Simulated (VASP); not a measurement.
HgPt: vibrations by perturbation theory with PBEsol

The system is HgPt.

```
Hg Pt
1.0
     2.97040    0.00000    0.00000
     0.00000    2.97040    0.00000
     0.00000    0.00000    3.89117
Hg Pt
1 1
Direct
  0.00000 0.00000 0.00000
  0.50000 0.50000 0.50000
```

- Program: VASP 6.6.1
- Task: vibrations by perturbation theory
- Functional: PBEsol
- Potentials or basis: VASP PAW PBE potentials, release 64 (Hg, Pt)
- Cutoff: 520 eV
- k mesh: 14 × 14 × 12
- Occupations: fermi-dirac, width 0.15 eV
- Spin: no spin polarisation
- Dipole correction: no
- Further INCAR settings: ALGO = Normal; EDIFF = 1e-08; NBANDS = 18; IBRION = 8; NSW = 1

```yaml
Highest_phonon_frequency_at_Γ: 155 cm⁻¹
```

Phonon frequencies in cm⁻¹ (negative: imaginary):
```
              q point        frequencies
(0.000, 0.000, 0.000)  0 0 0 103 103 155
```

Wall time 6.1 min on 1 thread of Intel(R) Xeon(R) 6975P-C (Granite Rapids), with other jobs on the host, peak memory 0.66 GiB.

Caveat: the cell stands under pressure or tension, which shifts response properties.
